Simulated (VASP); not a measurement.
Runs of VASP 6.6.1 on KYSe2. The structure is that of space group P4/mmm (No. 123), or close to it. The cells are those of the table. 

| task | level | cell | k mesh | cutoff (eV) | gap on the mesh (eV) | pressure (GPa) |
| --- | --- | --- | --- | --- | --- | --- |
| single point | PBEsol | a = 4.262, b = 4.262, c = 5.812 Å, 4 atoms | 6 × 6 × 4 | 520 | 0.05 | 0.2 |
| relaxation of cell and atoms | PBEsol | relaxed from a = 4.581, b = 4.581, c = 6.478 Å, 4 atoms | 6 × 6 × 4 | 600 | 0.06 | 0.0 |
| single point | r2SCAN+rVV10 | a = 4.295, b = 4.295, c = 5.848 Å, 4 atoms | 6 × 6 × 6 | 520 | 0.44 | 0.2 |
| single point | r2SCAN+rVV10 | a = 4.295, b = 4.295, c = 5.848 Å, 4 atoms | 6 × 6 × 4 | 520 | (a) | 0.2 |

Alike in all rows: potentials or basis VASP PAW PBE potentials, release 64 (K_sv, Se, Y_sv); no spin polarisation; smearing fermi-dirac 0.03 eV.

Task: Estimate the missing entries.

Result: (a) 0.43.

Caveats: semilocal functionals underestimate gaps, and a narrow one can read as zero; the PAW data sets were made with another functional, which shifts forces and pressure a little.

A k mesh can miss the band edges, and the runs leave out spin-orbit coupling on Se, Y.

Cost: 4 timed runs behind this (inputs of 4 atoms) took 84 s to 15 min of wall time each, on one MPI rank of Intel Xeon Platinum 8375C (Ice Lake). Among them: PBEsol single point, 84 s; PBEsol cell relaxation, 15 min. Launch command: `mpirun -np 1 vasp_std > vasp.out`. The times give a sense of scale, and aren't a controlled comparison. The hosts were shared with other jobs.
